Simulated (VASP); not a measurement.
W2Cl3: single point with PBE

W2Cl3:

```
CELL_PARAMETERS angstrom
5.70617 0.00000 0.00000
-2.85309 4.94169 0.00000
0.00000 0.00000 4.71747
ATOMIC_POSITIONS crystal
W 0.00000 0.00000 0.50000
W 0.00000 0.00000 0.00000
Cl 0.50000 0.00000 0.50000
Cl 0.00000 0.50000 0.50000
Cl 0.50000 0.50000 0.50000
```

The cell was generated, and may not be a known phase.

| Item | Value |
| --- | --- |
| Program | VASP 6.6.1 |
| Task | single point |
| Functional | PBE |
| Potentials or basis | VASP PAW PBE potentials, release 64 (W_sv, Cl) |
| Cutoff | 500 eV |
| k mesh | 4 × 4 × 3 |
| Occupations | gaussian, width 0.2 eV |
| Spin | no spin polarisation |

```
Pressure               : 0.3 GPa
Band gap on the k mesh : zero (an odd number of electrons rules out a gap without spin polarisation)
```

Stress tensor (GPa, compression positive):
```
0.09 0.00 0.00
0.00 0.09 0.00
0.00 0.00 0.81
```

Levels at points of the mesh, in eV from the Fermi level:
| k point | band 22 | band 23 | band 24 | band 25 | band 26 | band 27 |
| --- | --- | --- | --- | --- | --- | --- |
| (0.00, 0.00, 0.00) | -1.47 | -0.84 | -0.84 | 0.14 | 0.14 | 0.88 |
| (0.50, 0.00, 0.00) | -1.70 | -0.85 | -0.24 | 0.17 | 0.30 | 0.92 |

It took 37 s on 1 thread of Intel Xeon 8481C, on a shared host, peak memory 0.25 GiB.

Caveat: the k points lie up to 0.44 Å⁻¹ apart, too coarse for converged energies and pressures of a metal; spin-orbit coupling is left out, which moves the levels of the heavy elements; an odd number of electrons without spin polarisation forces a metal; a magnetic or distorted state may lie lower.
